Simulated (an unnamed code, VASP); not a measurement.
**One calculation of AgCl, two programs**

```xyz
2
Lattice="3.4340 0.0343 0.0343 0.0343 3.4340 0.0343 0.0343 0.0343 3.4340" Properties=species:S:1:pos:R:3 pbc="T T T"
Ag    0.0000    0.0000    0.0000
Cl    1.7513    1.7513    1.7513
```

Change from the starting cell: equal xy, yz and zx shear strains of +2 %, crystal datasets.

Alike in both runs: task electric field gradients; functional PBE; k mesh 9 × 9 × 9; occupations fermi-dirac, width 0.01 eV; no spin polarisation.

|  | VASP | unnamed code |
| --- | --- | --- |
| version | VASP 6.6.1 | unnamed code |
| potentials or method | VASP PAW PBE potentials, release 64 (Ag, Cl), cutoff 520 eV | all-electron PAW with datasets made for the crystal, scalar-relativistic |

|  | VASP | unnamed code | unnamed code less VASP |
| --- | --- | --- | --- |
| gap on the k mesh at the Fermi level (eV) | 0.56 | 0.56 | +0.002 |
| pressure (GPa) | -0.2 | -0.1 | +0.13 |
| traceless stress, the component that is largest in VASP (GPa) | 0.24 | 0.24 | -0.003 |
| size of Vzz on the site where it differs most (V/Å²) | 8.2 | 7.7 | -0.49 |

The unnamed code ran all-electron here, and VASP with PAW potentials.

How long it took:

- unnamed code: 5.1 s of wall time on 1 thread of an Intel Xeon 6975P-C (Granite Rapids), started by `dft run input.yaml --threads 1 --pin off --max-ram 3072MiB --backend cpu --events-out ev --progress --plain --runs-dir out`.

Each run was timed once on a host shared with other jobs, which can slow it. A run may also have computed things that aren't shown. The unnamed code was a development build.
